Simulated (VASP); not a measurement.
# SiS2 in VASP: a series of runs

Aim: see how the results for SiS2 move with the level of theory and the settings. Levels: r2SCAN, PBEsol, HSE06. Tasks: single point, relaxation of the atoms.

Everything below comes from runs of VASP 6.6.1. Logs are shortened: lines on timing, memory, paths and dates and some standing lists are left out, and cuts for length are marked.

**1. The cell of the first run**

The cell holds a slab with vacuum, 3 atoms: a = 3.134 Å, b = 3.134 Å, c = 18.000 Å, α = 90.00°, β = 90.00°, γ = 120.00°.

**2. Single point, r2SCAN**

Contents of POSCAR:

```
SiS2
1.0
    3.1337130000     -0.0000010000      0.0000000000
   -1.5668560000      2.7138760000      0.0000000000
    0.0000000000      0.0000000000     18.0000000000
Si S
1 2
Direct
    0.0000000000      0.0000000000      0.5000000000
    0.3333330000      0.6666670000      0.5749940000
    0.6666670000      0.3333330000      0.4250060000
```

Contents of INCAR.step1:

```
SYSTEM = SiS2
ALGO = Normal
EDIFF = 1E-5
ENCUT = 440
GGA = PE
GGA_COMPAT = .False.
ISMEAR = -1
LASPH = .True.
LCHARG = .False.
LREAL = .False.
LWAVE = .True.
NBANDS = 15
NELM = 120
NELMDL = -8
PREC = Accurate
SIGMA = 0.05
```

Contents of INCAR.step2:

```
SYSTEM = SiS2
ALGO = Normal
EDIFF = 1E-6
ENCUT = 440
GGA_COMPAT = .False.
ISIF = 2
ISMEAR = -1
ISTART = 1
LASPH = .True.
LCHARG = .False.
LMIXTAU = .True.
LREAL = .False.
LWAVE = .False.
METAGGA = R2SCAN
NBANDS = 15
NELM = 120
PREC = Accurate
SIGMA = 0.05
```

Contents of KPOINTS:

```
k-points
0
Gamma
  6 6 1
  0 0 0
```

Potentials or basis: VASP PAW PBE potentials, release 64 (Si, S).

Command:

```sh
$ cat potpaw_PBE.64/Si/POTCAR potpaw_PBE.64/S/POTCAR > POTCAR
$ cp INCAR.step1 INCAR
$ mpirun -np 1 vasp_std > vasp.out
$ cp INCAR.step2 INCAR
$ mpirun -np 1 vasp_std > vasp.out
```

OUTCAR:

```text
SYSTEM = SiS2
   EDIFF = 1E-6
   ENCUT = 440
   ISIF = 2
   ISMEAR = -1
   ISTART = 1
   LASPH = .True.
   LREAL = .False.
   METAGGA = R2SCAN
   NELM = 120
   PREC = Accurate

 ion  position               nearest neighbor table
   1  0.000  0.000  0.500-   2 2.26   3 2.26   3 2.26   2 2.26   3 2.26   2 2.26
   2  0.333  0.667  0.575-   1 2.26   1 2.26   1 2.26
   3  0.667  0.333  0.425-   1 2.26   1 2.26   1 2.26

  LATTYP: Found a hexagonal cell.
 ALAT       =     3.1337130000
 C/A-ratio  =     5.7439848512

  Lattice vectors:

 A1 = (   3.1337130000,  -0.0000010000,   0.0000000000)
 A2 = (  -1.5668560000,   2.7138760000,   0.0000000000)
 A3 = (   0.0000000000,   0.0000000000,  18.0000000000)

Analysis of symmetry for initial positions (statically):
=====================================================================
 Subroutine PRICEL returns:
 Original cell was already a primitive cell.

 Routine SETGRP: Setting up the symmetry group for a
 hexagonal supercell.

 Subroutine GETGRP returns: Found 12 space group operations
 (whereof 12 operations were pure point group operations)
 out of a pool of 24 trial point group operations.

The static configuration has the point symmetry D_3d.

Analysis of symmetry for dynamics (positions and initial velocities):
=====================================================================
 Subroutine PRICEL returns:
 Original cell was already a primitive cell.

 Routine SETGRP: Setting up the symmetry group for a
 hexagonal supercell.

 Subroutine GETGRP returns: Found 12 space group operations
 (whereof 12 operations were pure point group operations)
 out of a pool of 24 trial point group operations.

The dynamic configuration has the point symmetry D_3d.

 Subroutine INISYM returns: Found 12 space group operations
 (whereof 12 operations are pure point group operations),
 and found     1 'primitive' translations

----------------------------------------------------------------------------------------

                                     Primitive cell

  volume of cell :     153.0811

  direct lattice vectors                    reciprocal lattice vectors
     3.133713000 -0.000001000  0.000000000     0.319110328  0.184238312  0.000000000
    -1.566856000  2.713876000  0.000000000     0.000000118  0.368476741  0.000000000
     0.000000000  0.000000000 18.000000000     0.000000000  0.000000000  0.055555556

  length of vectors
     3.133713000  3.133713559 18.000000000     0.368476807  0.368476741  0.055555556

  position of ions in fractional coordinates (direct lattice)
     0.000000000  0.000000000  0.500000000
     0.333333000  0.666667000  0.574994000
     0.666667000  0.333333000  0.425006000

  ion indices of the primitive-cell ions
   primitive index   ion index
                 1           1
                 2           2
                 3           3

----------------------------------------------------------------------------------------

 KPOINTS: k-points

Automatic generation of k-mesh.
 Grid dimensions read from file:
 generate k-points for:    6    6    1

 Generating k-lattice:

  Cartesian coordinates                     Fractional coordinates (reciprocal lattice)
     0.053185055  0.030706385  0.000000000     0.166666667  0.000000000  0.000000000
     0.000000020  0.061412790  0.000000000     0.000000000  0.166666667  0.000000000
     0.000000000  0.000000000  0.055555556     0.000000000  0.000000000  1.000000000

  Length of vectors
     0.061412801  0.061412790  0.055555556

  Shift w.r.t. Gamma in fractional coordinates (k-lattice)
     0.000000000  0.000000000  0.000000000

 Subroutine IBZKPT returns following result:
 ===========================================

 Found      7 irreducible k-points:

 Following reciprocal coordinates:
            Coordinates               Weight
  0.000000  0.000000  0.000000      1.000000
  0.166667 -0.000000  0.000000      6.000000
  0.333333  0.000000  0.000000      6.000000
  0.500000 -0.000000  0.000000      3.000000
  0.166667  0.166667  0.000000      6.000000
  0.333333  0.166667  0.000000     12.000000
  0.333333  0.333333  0.000000      2.000000
   k-points           NKPTS =      7   k-points in BZ     NKDIM =      7   number of bands    NBANDS=     15
   number of dos      NEDOS =    301   number of ions     NIONS =      3
   total plane-waves  NPLWV =  72576
   dimension x,y,z NGX =    24 NGY =   24 NGZ =  126
   dimension x,y,z NGXF=    48 NGYF=   48 NGZF=  252
   ions per type =               1   2
   NGX,Y,Z   is equivalent  to a cutoff of  12.73, 12.73, 11.64 a.u.
   NGXF,Y,Z  is equivalent  to a cutoff of  25.46, 25.46, 23.27 a.u.
 SYSTEM =  SiS2
   PREC   = accura    normal or accurate (medium, high low for compatibility)
   ISTART =      1    job   : 0-new  1-cont  2-samecut
   ICHARG =      0    charge: 1-file 2-atom 10-const
   ISPIN  =      1    spin polarized calculation?
   LNONCOLLINEAR =      F non collinear calculations
[... 64 lines left out ...]
      4      -4.2869      2.00000
      5      -2.4657      2.00000
      6      -2.4657      2.00000
      7      -2.2849      2.00000
      8      -2.2849      2.00000
      9       3.2126      0.00000
     10       3.7574      0.00000
     11       3.8078      0.00000
     12       3.8078      0.00000
     13       4.0474      0.00000
     14       4.2405      0.00000
     15       4.6055      0.00000

 k-point     2 :       0.1667   -0.0000    0.0000
  band No.  band energies     occupation
      1     -18.6658      2.00000
      2     -15.9885      2.00000
      3      -8.3967      2.00000
      4      -5.4798      2.00000
      5      -4.0212      2.00000
      6      -3.8206      2.00000
      7      -3.7478      2.00000
      8      -2.0902      2.00000
      9       2.2702      0.00000
     10       3.9151      0.00000
     11       4.4170      0.00000
     12       4.7043      0.00000
     13       4.9337      0.00000
     14       5.1879      0.00000
     15       5.4526      0.00000

 k-point     3 :       0.3333    0.0000    0.0000
  band No.  band energies     occupation
      1     -17.2794      2.00000
      2     -15.1344      2.00000
      3      -9.3820      2.00000
      4      -7.8456      2.00000
      5      -5.9422      2.00000
      6      -4.9194      2.00000
      7      -3.6921      2.00000
      8      -2.6747      2.00000
      9       0.3862      0.00000
     10       3.1532      0.00000
     11       4.0105      0.00000
     12       5.1735      0.00000
     13       5.4445      0.00000
     14       6.1342      0.00000
     15       6.7022      0.00000

 k-point     4 :       0.5000   -0.0000    0.0000
  band No.  band energies     occupation
      1     -15.7602      2.00000
      2     -15.1356      2.00000
      3     -10.7974      2.00000
      4      -9.0223      2.00000
      5      -5.4851      2.00000
      6      -5.3453      2.00000
      7      -3.8927      2.00000
      8      -2.9734      2.00000
      9      -0.4643      0.00000
     10       2.8799      0.00000
     11       3.3262      0.00000
     12       4.3884      0.00000
     13       5.3743      0.00000
     14       8.5360      0.00000
     15       8.7043      0.00000

 k-point     5 :       0.1667    0.1667    0.0000
  band No.  band energies     occupation
      1     -17.7224      2.00000
      2     -15.3460      2.00000
      3      -8.3802      2.00000
      4      -7.1416      2.00000
      5      -6.6883      2.00000
      6      -4.3374      2.00000
      7      -3.9602      2.00000
      8      -3.2415      2.00000
      9       2.2756      0.00000
     10       3.8495      0.00000
     11       4.8577      0.00000
     12       4.9996      0.00000
     13       5.8986      0.00000
     14       5.9556      0.00000
     15       6.2023      0.00000

 k-point     6 :       0.3333    0.1667    0.0000
  band No.  band energies     occupation
      1     -16.0912      2.00000
      2     -14.7843      2.00000
      3     -10.3768      2.00000
      4      -8.4967      2.00000
      5      -6.8497      2.00000
      6      -5.8189      2.00000
      7      -4.2822      2.00000
      8      -3.4093      2.00000
      9       1.1172      0.00000
     10       3.7747      0.00000
     11       4.3566      0.00000
     12       5.1808      0.00000
     13       5.7541      0.00000
     14       7.6342      0.00000
     15       8.1288      0.00000

 k-point     7 :       0.3333    0.3333    0.0000
  band No.  band energies     occupation
      1     -14.9248      2.00000
      2     -14.9248      2.00000
      3     -11.0119      2.00000
      4      -7.8387      2.00000
      5      -7.8387      2.00000
      6      -7.4846      2.00000
      7      -3.8916      2.00000
      8      -3.8915      2.00000
      9       1.0467      0.00000
     10       4.4032      0.00000
     11       4.4032      0.00000
     12       6.0925      0.00000
     13       8.3306      0.00000
     14       8.4187      0.00000
     15       8.4187      0.00000

------------------------ aborting loop because EDIFF is reached ----------------------------------------

  FORCE on cell =-STRESS in cart. coord.  units (eV):
  Direction    XX          YY          ZZ          XY          YZ          ZX
  --------------------------------------------------------------------------------------
  -------------------------------------------------------------------------------------
  Total        4.6782453      4.6782468     -0.5251819     -0.0000006      0.0000000      0.0000000
  in kB       48.9634403     48.9634559     -5.4966576     -0.0000066      0.0000000      0.0000000
  external PRESSURE =      30.8100795 kB  Pullay stress =       0.0000000 kB

 VOLUME and BASIS-vectors are now :
 -----------------------------------------------------------------------------
  energy-cutoff  :      440.00
  volume of cell :      153.08
      direct lattice vectors                 reciprocal lattice vectors
     3.133713000 -0.000001000  0.000000000     0.319110328  0.184238312  0.000000000
    -1.566856000  2.713876000  0.000000000     0.000000118  0.368476741  0.000000000
     0.000000000  0.000000000 18.000000000     0.000000000  0.000000000  0.055555556

 POSITION                                       TOTAL-FORCE (eV/Angst)
 -----------------------------------------------------------------------------------
      0.00000      0.00000      9.00000         0.000000      0.000000      0.000000
     -0.00000      1.80925     10.34989        -0.000000      0.000000     -0.186925
      1.56686      0.90462      7.65011         0.000000     -0.000000      0.186925
 -----------------------------------------------------------------------------------
    total drift:                               -0.000000      0.000000      0.000000

  FREE ENERGIE OF THE ION-ELECTRON SYSTEM (eV)
  ---------------------------------------------------
  free  energy   TOTEN  =       -26.4071156262 eV

  energy  without entropy=      -26.4071155907  energy(sigma->0) =      -26.40711561
```

Run time: 73 s. Hardware: 1 thread of Intel Xeon (Emerald Rapids), shared host; peak memory 0.26 GiB.

What came out:

- Free energy: -26.4071 eV
- Largest force: 0.187 eV/Å
- Band gap on the k mesh: 1.63 eV (least direct gap 2.51 eV)

Forces in eV/Å, atoms in the order of the input:
```
Si   0.000  0.000  0.000
S    0.000  0.000 -0.187
S    0.000  0.000  0.187
```

Caveat: there is no dipole correction, which matters where the two faces differ; the PAW data sets were made with another functional, which shifts forces and pressure a little.

**3. Single point, PBEsol**

Contents of INCAR:

```
PREC = Accurate
ENCUT = 400
EDIFF = 1E-6
ISMEAR = -1
SIGMA = 0.05
LREAL = False
LASPH = True
NELM = 120
ALGO = Normal
ISIF = 2
LWAVE = False
LCHARG = False
GGA = PS
NBANDS = 15
GGA_COMPAT = False
NELMDL = -8
```

Contents of KPOINTS:

```
Automatic mesh
0
Gamma
  9 9 1
```

Contents of POSCAR:

```
SiS2
1.0
    3.1337134618     -0.0000005774      0.0000000000
   -1.5668562309      2.7138757548      0.0000000000
    0.0000000000      0.0000000000     18.0000000000
Si S
1 2
Direct
    0.0000000000      0.0000000000      0.5000000000
    0.3333330000      0.6666670000      0.5749940000
    0.6666670000      0.3333330000      0.4250060000
```

Potentials or basis: VASP PAW PBE potentials, release 64 (Si, S).

Command:

```sh
$ cat potpaw_PBE.64/Si/POTCAR potpaw_PBE.64/S/POTCAR > POTCAR
$ mpirun -np 1 vasp_std > vasp.out
```

It took 32 s on 1 thread of Intel Xeon (Emerald Rapids), shared host; peak memory 0.2 GiB.

The run converged. Its results:

```
Free energy            : -16.2733 eV
Largest force          : 0.012 eV/Å
Band gap on the k mesh : 1.20 eV (least direct gap 2.10 eV)
```

Forces on the atoms (eV/Å):
```
Si   0.000  0.000  0.000
S    0.000  0.000  0.012
S    0.000  0.000 -0.012
```

Levels at points of the mesh, in eV from the valence-band top:
```
           k point  band 4  band 5  band 6  band 7  band 8  band 9  band 10  band 11  band 12  band 13
(0.00, 0.00, 0.00)   -2.22   -0.43   -0.43   -0.27   -0.27    4.51     5.04     5.35     5.35     5.43
```

Caveat: there is no dipole correction, which matters where the two faces differ; the PAW data sets were made with another functional, which shifts forces and pressure a little.

**4. Single point, HSE06**

Contents of POSCAR:

```
SiS2
1.0
    3.1337130000     -0.0000010000      0.0000000000
   -1.5668560000      2.7138760000      0.0000000000
    0.0000000000      0.0000000000     18.0000000000
Si S
1 2
Direct
    0.0000000000      0.0000000000      0.5000000000
    0.3333330000      0.6666670000      0.5749940000
    0.6666670000      0.3333330000      0.4250060000
```

Contents of INCAR.step1:

```
ALGO     = Normal         # electronic algorithm
EDIFF    = 1E-5           # SCF threshold, eV
ENCUT    = 400            # plane-wave cutoff, eV
GGA      = PE             # functional
GGA_COMPAT= False        
ISIF     = 2              # what is computed and relaxed
ISMEAR   = -1             # smearing method
LASPH    = True           # aspherical terms in the spheres
LREAL    = False          # projectors in reciprocal space
LWAVE    = True           # write WAVECAR
NBANDS   = 15             # bands
NELM     = 120            # most SCF steps
NELMDL   = -8           
PREC     = Accurate       # precision mode
SIGMA    = 0.05           # smearing width, eV
```

Contents of INCAR.step2:

```
ALGO     = Normal         # electronic algorithm
EDIFF    = 1E-6           # SCF threshold, eV
ENCUT    = 400            # plane-wave cutoff, eV
GGA      = PE             # functional
GGA_COMPAT= False        
HFSCREEN = 0.2079         # screening, 1/A
ISIF     = 2              # what is computed and relaxed
ISMEAR   = -1             # smearing method
ISTART   = 1            
LASPH    = True           # aspherical terms in the spheres
LCHARG   = True           # write CHGCAR
LELF     = True           # ELF
LHFCALC  = True           # exact exchange
LREAL    = False          # projectors in reciprocal space
LVHAR    = True         
LWAVE    = False          # write WAVECAR
NBANDS   = 15             # bands
NELM     = 120            # most SCF steps
PREC     = Accurate       # precision mode
PRECFOCK = Normal       
SIGMA    = 0.05           # smearing width, eV
```

Contents of KPOINTS:

```
k-points
0
Gamma
  6 6 1
```

Command:

```sh
$ cat potpaw_PBE.64/Si/POTCAR potpaw_PBE.64/S/POTCAR > POTCAR
$ cp INCAR.step1 INCAR
$ mpirun -np 1 vasp_std > vasp.out
$ cp INCAR.step2 INCAR
$ mpirun -np 1 vasp_std > vasp.out
```

It took 2.7 min on 1 thread of Intel Xeon (Emerald Rapids), shared host; peak memory 0.31 GiB.

Results (log left out):

```yaml
Free_energy: -18.3489 eV
Largest_force: 0.354 eV/Å
Band_gap_on_the_k_mesh: 2.11 eV (least direct gap 3.03 eV)
```

Forces on the atoms (eV/Å):
```
Si   0.000  0.000  0.000
S    0.000  0.000 -0.354
S    0.000  0.000  0.354
```

Levels at points of the mesh, in eV from the valence-band top:
```tsv
k point	band 5	band 6	band 7	band 8	band 9	band 10	band 11	band 12
(0.00, 0.00, 0.00)	-0.37	-0.37	-0.24	-0.24	5.49	6.29	6.38	6.54
(0.50, 0.00, 0.00)	-3.62	-3.42	-1.91	-0.92	2.11	5.46	5.97	6.96
```

Caveat: there is no dipole correction, which matters where the two faces differ; the PAW data sets were made with another functional, which shifts forces and pressure a little.

**5. Relaxation of the atoms, PBEsol**

Contents of INCAR:

```
PREC = Accurate
ENCUT = 450
EDIFF = 1E-7
ISMEAR = -1
SIGMA = 0.05
LREAL = False
LASPH = True
NELM = 120
ALGO = Normal
ISIF = 2
LWAVE = False
LCHARG = False
GGA = PS
IBRION = 2
NSW = 100
EDIFFG = -0.03
GGA_COMPAT = False
NELMIN = 4
NELMDL = -8
```

Contents of KPOINTS:

```
regular mesh
0
Gamma
  9 9 1
```

Contents of POSCAR:

```
SiS2
1.0
    3.1337140000      0.0000000000      0.0000000000
   -1.5668560000      2.7138750000      0.0000000000
    0.0000000000      0.0000000000     18.0000000000
Si S
1 2
Direct
    0.0000000000      0.0000000000      0.5000000000
    0.3333330000      0.6666670000      0.5734100000
    0.6666670000      0.3333330000      0.4265900000
```

Command:

```sh
$ cat potpaw_PBE.64/Si/POTCAR potpaw_PBE.64/S/POTCAR > POTCAR
$ mpirun -np 1 vasp_std > vasp.out
```

Run time: 49 s. Hardware: 1 thread of Intel Xeon (Emerald Rapids), shared host; peak memory 0.25 GiB.

The run converged. Its results:

- Free energy: -16.2740 eV
- Energy gained by relaxing: 5.4 meV/atom
- Ionic steps: 3
- Band gap on the k mesh: 1.20 eV (least direct gap 2.10 eV)

Step by step:
```tsv
step	energy change (eV)	largest force (eV/Å)	pressure (GPa)
1	0.0000	0.5636	3.43
2	-0.0162	0.0350	2.67
3	-0.0162	0.0002	2.62
```

Final structure:
```
Si S
1.0
     3.13371    0.00000    0.00000
    -1.56686    2.71387    0.00000
     0.00000    0.00000   18.00000
Si S
1 2
Direct
  0.00000 0.00000 0.50000
  0.33333 0.66667 0.57502
  0.66667 0.33333 0.42498
```

Levels at points of the mesh, in eV from the valence-band top:
| k point | band 6 | band 7 | band 8 | band 9 | band 10 | band 11 |
| --- | --- | --- | --- | --- | --- | --- |
| (0.00, 0.00, 0.00) | -0.43 | -0.27 | -0.27 | 4.50 | 5.04 | 5.35 |

Caveat: there is no dipole correction, which matters where the two faces differ; the PAW data sets were made with another functional, which shifts forces and pressure a little.

**6. Overview**

```tsv
task	level	cell	k mesh	cutoff (eV)	grid for exact exchange (PRECFOCK)	share of exact exchange	screening parameter	gap on the mesh (eV)	largest force (eV/Å)
single point	r2SCAN	a = 3.134, b = 3.134, c = 18.000 Å, angles 90.0, 90.0, 120.0°, 3 atoms, atomic positions A	6 × 6 × 1	440	-	-	-	1.63	0.19
single point	PBEsol	a = 3.134, b = 3.134, c = 18.000 Å, angles 90.0, 90.0, 120.0°, 3 atoms, atomic positions A	9 × 9 × 1	400	-	-	-	1.20	0.01
single point	HSE06	a = 3.134, b = 3.134, c = 18.000 Å, angles 90.0, 90.0, 120.0°, 3 atoms, atomic positions A	6 × 6 × 1	400	Normal	0.25	0.2079 1/Å	2.11	0.35
relaxation of the atoms	PBEsol	atoms relaxed from a = 3.134, b = 3.134, c = 18.000 Å, angles 90.0, 90.0, 120.0°, 3 atoms, atomic positions B	9 × 9 × 1	450	-	-	-	1.20	-
```

Alike in all rows: potentials or basis VASP PAW PBE potentials, release 64 (Si, S); no spin polarisation; smearing fermi-dirac 0.05 eV.

On the cell as given the gap runs from 1.20 eV (PBEsol) to 2.11 eV (HSE06); the meshes differ, which moves gaps too.

Caveats: there is no dipole correction, which matters where the two faces differ; the PAW data sets were made with another functional, which shifts forces and pressure a little.

Total energies depend on the potentials used, so only differences within one code and one set of settings carry meaning.
